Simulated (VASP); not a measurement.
# LiAl15HN16 (a cell with a defect) in VASP: a series of runs

The runs below take LiAl15HN16 (a cell with a defect) through single point, relaxation of the atoms, with PBE.

Program: VASP 6.6.1. These are calculated values, not measurements. Logs are shortened: lines on timing, memory, paths and dates and some standing lists are left out, and cuts for length are marked.

### Step 1. The cell of the first run

The cell holds a defect, 33 atoms: a = 6.260 Å, b = 6.260 Å, c = 10.035 Å, α = 90.00°, β = 90.00°, γ = 120.00°.

### Step 2. Single point, PBE

Contents of INCAR:

```
SYSTEM = LiAl15HN16
ALGO = Normal ; EDIFF = 1E-7
ENCUT = 520 ; GGA = PE
ISIF = 2 ; ISMEAR = -1
LASPH = .True. ; LCHARG = .False.
LREAL = Auto ; LWAVE = .False.
NBANDS = 86 ; NELECT = 130.0
NELM = 60 ; PREC = Accurate
SIGMA = 0.01
```

Contents of KPOINTS:

```
Automatic mesh
0
Gamma
  2 2 2
  0.5 0.5 0.5
```

Contents of POSCAR:

```
LiAl15HN16
1.0
    6.2595139128      0.0000000578      0.0000000000
   -3.1297570064      5.4208980350      0.0000000000
    0.0000000000      0.0000000000     10.0348065929
Al Li N H
15 1 16 1
Direct
    0.3278852461      0.1709487830      0.2427576860
    0.3305675107      0.1682952497      0.7506007914
    0.1637852407      0.3350693997      0.9961476566
    0.3297331464      0.6664402803      0.2547798633
    0.1546838356      0.8157683090      0.5046182091
    0.3300276967      0.6607137961      0.7488475315
    0.1645838975      0.8334003053      1.0003299583
    0.8323907505      0.1690746238      0.2546820513
    0.6836175165      0.3445480126      0.5046914459
    0.8379262837      0.1686288442      0.7489243596
    0.6655134019      0.3343742011      1.0003227209
    0.8305928467      0.6681871725      0.2507664725
    0.6611702914      0.8376185900      0.4998169596
    0.8304185725      0.6685909171      0.7518420891
    0.6634601366      0.8353015466      1.0013589272
    0.1682756696      0.3304595718      0.5032060865
    0.3504644320      0.1486433810      0.4319395423
    0.1639013169      0.3350768490      0.1872089631
    0.3315931307      0.1673345487      0.9423806769
    0.1679970456      0.3305463812      0.7016682659
    0.3354844403      0.6802517781      0.4386056655
    0.1636474799      0.8325560204      0.1887295781
    0.3312163569      0.6714227769      0.9408168021
    0.1647534818      0.8311176749      0.6928088887
    0.8183909240      0.1631936456      0.4385299048
    0.6662377047      0.3351000297      0.1887179463
    0.8273646122      0.1675693306      0.9408520369
    0.6678950857      0.3342284702      0.6928337313
    0.8290051041      0.6700510932      0.4404117050
    0.6655484157      0.8332551402      0.1897895908
    0.8295203446      0.6693624695      0.9409427523
    0.6660720714      0.8325302798      0.6918974063
    0.4454247283      0.0544919778      0.4048553009
```

Potentials or basis: VASP PAW PBE potentials, release 64 (Al, Li_sv, N, H).

Launch:

```sh
$ cat potpaw_PBE.64/Al/POTCAR potpaw_PBE.64/Li_sv/POTCAR potpaw_PBE.64/N/POTCAR potpaw_PBE.64/H/POTCAR > POTCAR
$ mpirun -np 1 vasp_std > vasp.out
```

OUTCAR:

```text
SYSTEM = LiAl15HN16
   EDIFF = 1E-7
   ENCUT = 520
   GGA = PE
   ISIF = 2
   ISMEAR = -1
   LASPH = .True.
   LREAL = Auto
   NELECT = 130.0
   NELM = 60
   PREC = Accurate

 ion  position               nearest neighbor table
   1  0.328  0.171  0.243-  18 1.86  26 1.91  22 1.91  17 1.91  33 2.06   7 3.04  11 3.04   3 3.05
                             8 3.10   4 3.10  12 3.13  12 3.13   4 3.17   8 3.17   5 3.26   9 3.26
   2  0.331  0.168  0.751-  20 1.83  24 1.92  28 1.92  19 1.92   3 3.06   6 3.08  10 3.08   7 3.09
                            11 3.09   5 3.12   9 3.12  14 3.13  14 3.13  10 3.17   6 3.18
   3  0.164  0.335  0.996-  19 1.90  23 1.91  27 1.91  18 1.92   6 3.05  10 3.05   1 3.05   2 3.06
                            11 3.12   7 3.12  15 3.13  15 3.13   7 3.14  11 3.14   8 3.16   4 3.16
   4  0.330  0.666  0.255-  21 1.85  22 1.92  18 1.92  30 1.93  13 3.05   5 3.06   1 3.10   8 3.11
                            15 3.12   7 3.12  12 3.13  12 3.13   8 3.15   3 3.16   1 3.17
   5  0.155  0.816  0.505-  21 1.84  29 1.88  24 1.89  17 1.95  33 1.96   9 2.95   6 3.04  14 3.04
                             4 3.06  12 3.10  13 3.10   2 3.12  13 3.16   1 3.26   9 3.31
   6  0.330  0.661  0.749-  20 1.85  24 1.90  32 1.91  23 1.93   5 3.04   3 3.05  13 3.08  10 3.08
                             2 3.08  14 3.11  15 3.11   7 3.12  14 3.15   2 3.18  10 3.18
   7  0.165  0.833  0.000-  23 1.88  22 1.89  19 1.90  31 1.91   1 3.04  14 3.08   2 3.09  12 3.10
                            15 3.12   3 3.12   6 3.12  11 3.12   4 3.12  11 3.14  15 3.14   3 3.14
   8  0.832  0.169  0.255-  25 1.85  26 1.92  18 1.92  30 1.93  13 3.05   9 3.06   1 3.10   4 3.11
                            15 3.12  11 3.12  12 3.13  12 3.13   4 3.15   3 3.16   1 3.17
   9  0.684  0.345  0.505-  25 1.84  29 1.88  28 1.89  33 1.95  17 1.96   5 2.95  10 3.04  14 3.04
                             8 3.06  12 3.10  13 3.11   2 3.12  13 3.16   1 3.26   5 3.31
  10  0.838  0.169  0.749-  20 1.85  28 1.90  32 1.91  27 1.93   9 3.04   3 3.05  13 3.08   6 3.08
                             2 3.08  14 3.11  15 3.11  11 3.12  14 3.15   2 3.17   6 3.18
  11  0.666  0.334  0.000-  27 1.88  26 1.89  19 1.90  31 1.91   1 3.04  14 3.08   2 3.09  12 3.10
                             3 3.12  15 3.12  10 3.12   8 3.12   7 3.12   7 3.14  15 3.14   3 3.14
  12  0.831  0.668  0.251-  30 1.89  29 1.90  22 1.91  26 1.91  15 3.09   9 3.10   5 3.10  11 3.10
                             7 3.10  13 3.10   4 3.13   8 3.13   8 3.13   4 3.13   1 3.13   1 3.13
  13  0.661  0.838  0.500-  25 1.87  21 1.87  29 1.91  32 1.93   4 3.05   8 3.05   6 3.08  10 3.08
                            12 3.10   5 3.10   9 3.11  14 3.12   9 3.16   5 3.16
  14  0.830  0.669  0.752-  32 1.88  31 1.90  24 1.91  28 1.91   9 3.04   5 3.04   7 3.08  11 3.08
                            15 3.09  10 3.11   6 3.11  13 3.12   2 3.13   2 3.13   6 3.15  10 3.15
  15  0.663  0.835  0.001-  30 1.89  31 1.90  23 1.90  27 1.90  14 3.09  12 3.09  10 3.11   6 3.11
                             7 3.12  11 3.12   8 3.12   4 3.12   3 3.13   3 3.13  11 3.14   7 3.14
  16  0.168  0.330  0.503-  20 1.99  21 2.00  25 2.01  17 2.10
  17  0.350  0.149  0.432-  33 1.06   1 1.91   5 1.95   9 1.96  16 2.10
  18  0.164  0.335  0.187-   1 1.86   3 1.92   4 1.92   8 1.92
  19  0.332  0.167  0.942-   3 1.90  11 1.90   7 1.90   2 1.92
  20  0.168  0.331  0.702-   2 1.83  10 1.85   6 1.85  16 1.99
  21  0.335  0.680  0.439-   5 1.84   4 1.85  13 1.87  16 2.00
  22  0.164  0.833  0.189-   7 1.89  12 1.91   1 1.91   4 1.92
  23  0.331  0.671  0.941-   7 1.88  15 1.90   3 1.91   6 1.93
[... 8 lines left out ...]
  32  0.666  0.833  0.692-  14 1.88   6 1.91  10 1.91  13 1.93
[... 212 lines left out ...]
   GGA     = PE    functional components
   LHFCALC =     F    Hartree Fock is set to
   AEXX    =    0.0000 exact exchange contribution
   IVDW    =     0    specifies the selected vdW correction
   LEPSILON=     F    determine dielectric tensor
   LRPA    =     F    only Hartree local field effects (RPA)
 non-spin polarized calculation
  energy-cutoff  :      520.00
  volume of cell :      340.50
 maximum number of plane-waves:      9165
 NGX is ok and might be reduce to    48

 number of electron     129.9999994 magnetization

 Free energy of the ion-electron system (eV)
  ---------------------------------------------------
  ext. energy  EPLUGINS =         0.00000000
  ---------------------------------------------------
  free energy    TOTEN  =      -229.28839633 eV

  energy without entropy =     -229.28839633  energy(sigma->0) =     -229.28839633

 E-fermi :   6.8063     XC(G=0): -10.7939

 val. band max:        6.4347577138   @ k =   0.2500  -0.2500   0.2500
 cond. band min:      10.7338335151   @ k =   0.2500  -0.2500   0.2500
 fundamental gap:      4.2990758012
 Fermi energy:         6.8063432946

 k-point     1 :       0.2500    0.2500    0.2500
  band No.  band energies     occupation
      1     -36.5357      2.00000
      2      -9.6800      2.00000
      3      -8.7961      2.00000
      4      -8.3768      2.00000
      5      -8.1783      2.00000
      6      -8.1317      2.00000
[... 949 lines left out ...]
     76      12.0196      0.00000
     77      12.1834      0.00000
 [bands above 77 left out]

------------------------ aborting loop because EDIFF is reached ----------------------------------------

  FORCE on cell =-STRESS in cart. coord.  units (eV):
  Direction    XX          YY          ZZ          XY          YZ          ZX
  --------------------------------------------------------------------------------------
  -------------------------------------------------------------------------------------
  Total       13.3493975     13.4126024     16.4151113      0.0226048     -0.5011906      0.8684122
  in kB       62.8132684     63.1106679     77.2384512      0.1063629     -2.3582654      4.0861628
  external PRESSURE =      67.7207958 kB  Pullay stress =       0.0000000 kB

 VOLUME and BASIS-vectors are now :
 -----------------------------------------------------------------------------
  energy-cutoff  :      520.00
  volume of cell :      340.50
      direct lattice vectors                 reciprocal lattice vectors
     6.259513913  0.000000058  0.000000000     0.159756813  0.092235641  0.000000000
    -3.129757006  5.420898035  0.000000000    -0.000000002  0.184471279  0.000000000
     0.000000000  0.000000000 10.034806593     0.000000000  0.000000000  0.099653141

 POSITION                                       TOTAL-FORCE (eV/Angst)
 -----------------------------------------------------------------------------------
      1.51737      0.92670      2.43603         0.128027     -0.075182     -0.105158
      1.54247      0.91231      7.53213         0.114634     -0.059856     -0.062177
     -0.02347      1.81638      9.99615        -0.121512      0.067817     -0.113007
     -0.02183      3.61270      2.55667         0.125888     -0.018501     -0.119527
     -1.58491      4.42220      5.06375        -0.052447      0.132032     -0.075650
     -0.00206      3.58166      7.51454         0.116034     -0.095040     -0.096708
[... 25 lines left out ...]
      1.56367      4.51306      6.94306        -0.191624      0.119841     -0.004985
      2.61760      0.29540      4.06264        -0.058512      0.027663      0.012866
 -----------------------------------------------------------------------------------
    total drift:                               -0.003470      0.006906      0.016532

  FREE ENERGIE OF THE ION-ELECTRON SYSTEM (eV)
  ---------------------------------------------------
  free  energy   TOTEN  =      -229.2883963278 eV

  energy  without entropy=     -229.2883963278  energy(sigma->0) =     -229.28839633
```

OSZICAR:

```text
N       E                     dE             d eps       ncg     rms          rms(c)
DAV:   1     0.619867168503E+03    0.61987E+03   -0.60650E+04  2064   0.139E+03
DAV:   2    -0.203403070123E+03   -0.82327E+03   -0.79141E+03  2632   0.288E+02
DAV:   3    -0.266567370049E+03   -0.63164E+02   -0.62763E+02  2608   0.847E+01
DAV:   4    -0.268388347010E+03   -0.18210E+01   -0.18165E+01  3208   0.127E+01
DAV:   5    -0.268457794501E+03   -0.69447E-01   -0.69428E-01  2768   0.193E+00    0.346E+01
DAV:   6    -0.229292382853E+03    0.39165E+02   -0.16562E+02  2352   0.362E+01    0.121E+01
DAV:   7    -0.229452885290E+03   -0.16050E+00   -0.59611E+00  2504   0.783E+00    0.841E+00
DAV:   8    -0.229319857177E+03    0.13303E+00   -0.87960E-01  2352   0.350E+00    0.190E+00
DAV:   9    -0.229282683974E+03    0.37173E-01   -0.16922E-01  2480   0.181E+00    0.794E-01
DAV:  10    -0.229287189957E+03   -0.45060E-02   -0.10063E-01  2360   0.996E-01    0.481E-01
DAV:  11    -0.229287859855E+03   -0.66990E-03   -0.16598E-02  2584   0.481E-01    0.255E-01
DAV:  12    -0.229288312405E+03   -0.45255E-03   -0.54088E-03  2464   0.308E-01    0.479E-02
DAV:  13    -0.229288397977E+03   -0.85572E-04   -0.10462E-03  2544   0.124E-01    0.432E-02
DAV:  14    -0.229288392953E+03    0.50236E-05   -0.12842E-04  2512   0.406E-02    0.230E-02
DAV:  15    -0.229288395338E+03   -0.23842E-05   -0.44129E-05  2416   0.234E-02    0.101E-02
DAV:  16    -0.229288396295E+03   -0.95776E-06   -0.84101E-06  2624   0.130E-02    0.473E-03
DAV:  17    -0.229288396267E+03    0.28951E-07   -0.26428E-06  2400   0.596E-03    0.278E-03
DAV:  18    -0.229288396328E+03   -0.61265E-07   -0.22990E-07  1712   0.194E-03
   1 F= -.22928840E+03 E0= -.22928840E+03  d E =0.000000E+00
```

It took 12 min on 1 thread of Intel Xeon Platinum 8488C (Sapphire Rapids), shared host; peak memory 0.55 GiB.

What came out:

```
Free energy   : -229.2884 eV
Largest force : 0.393 eV/Å
```

Forces in eV/Å, atoms in the order of the input:
```
Al   0.128 -0.075 -0.105
Al   0.115 -0.060 -0.062
Al  -0.122  0.068 -0.113
Al   0.126 -0.019 -0.120
Al  -0.052  0.132 -0.076
Al   0.116 -0.095 -0.097
Al  -0.109  0.076 -0.095
Al   0.083 -0.098 -0.113
Al  -0.155 -0.032 -0.075
Al   0.139 -0.054 -0.100
Al  -0.120  0.052 -0.097
Al   0.089 -0.050 -0.131
Al  -0.112  0.059 -0.090
Al   0.132 -0.079 -0.082
Al  -0.121  0.073 -0.088
Li  -0.097  0.059 -0.117
N    0.342 -0.192  0.019
N   -0.180  0.096  0.099
N    0.194 -0.114  0.119
N   -0.200  0.122  0.279
N    0.184  0.034  0.084
N   -0.181  0.103  0.093
N    0.187 -0.111  0.075
N   -0.168  0.092  0.094
N    0.067 -0.169  0.084
N   -0.179  0.113  0.092
N    0.190 -0.105  0.078
N   -0.169  0.095  0.096
N    0.085 -0.047  0.165
N   -0.135  0.076  0.099
N    0.173 -0.097  0.076
N   -0.192  0.120 -0.005
H   -0.059  0.028  0.013
```

Caveat: the k points lie up to 0.58 Å⁻¹ apart; the cell carries a net charge on a neutralising background, which shifts energy and pressure; the cell is charged against a uniform background, so pressure and absolute levels hang on convention; the cutoff is under 1.25 times the usual one of these potentials, so pressure, stress and relaxed cells hold a basis-set (Pulay) error.

(Part 1 of 3 ends here.)
